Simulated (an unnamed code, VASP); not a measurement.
## Two plane-wave programs on NbTe8Mo3

```
Nb Te Mo
1.0
     3.58044    0.00090    0.01793
    -1.78942    3.10066   -0.03408
     0.17789   -0.28258   34.70236
Nb Te Mo
1 8 3
Cartesian
  0.0768 -0.0140 0.0463
  0.0773 1.9652 6.8482
  0.0881 1.9138 15.4827
  0.0532 1.8697 24.2268
  0.2653 1.7551 32.8374
  0.0682 2.0687 1.9237
  0.0594 1.9944 10.4478
  0.0701 1.9428 19.0820
  0.0351 1.8990 27.8266
  0.0676 -0.0876 8.6651
  0.0783 -0.1390 17.2991
  0.0433 -0.1830 26.0431
```

Change from the starting cell: cell x1, atoms moved at random (sigma 0.15 Å) and cell strained at random (1.5 %), then relaxed without symmetry.

Alike in both runs: functional PBE; k mesh 6 × 6 × 1; occupations gaussian, width 0.2 eV; collinear spin.

The unnamed code relaxed the structure, and its values are those at the end. VASP's run is a single point on that final structure, the one shown.

|  | VASP | unnamed code |
| --- | --- | --- |
| version | VASP 6.6.1 | unnamed code |
| potentials or method | VASP PAW PBE potentials, release 64 (Nb_sv, Te, Mo_sv) | scalar-relativistic, plane waves, PAW |
| plane-wave cutoff (eV) | 520 | 420 |
| valence electrons in the cell | 103 | 183 |

```csv
,VASP,unnamed code,unnamed code less VASP
gap on the k mesh at the Fermi level (eV),none,none,-
pressure (GPa),0.0,0.0,+0.01
rms of the force components (eV/Å),0.002,0.003,+0.0008
net moment per atom (μB),0.00,0.00,0.000
```

A gap of «none» marks a metal or a gap that the smearing closes. VASP's potentials hold 103 valence electrons a cell and the unnamed code's 183, so a difference there can come from the potentials and not from the codes. The unnamed code's warnings: seeded moment not kept.

Neither program's run includes spin-orbit coupling.

Run times:

- unnamed code: 278 s of wall time on 4 threads of an AMD EPYC 9R45 (Zen 5), started by `dft run input.yaml --threads 4 --pin off --max-ram 8192MiB --backend cpu --events-out ev --progress --plain --runs-dir out`.

Each time is that of a single run on a shared host, so it is rough. The unnamed code's time covers its whole relaxation, of 6 steps. The unnamed code was a development build.
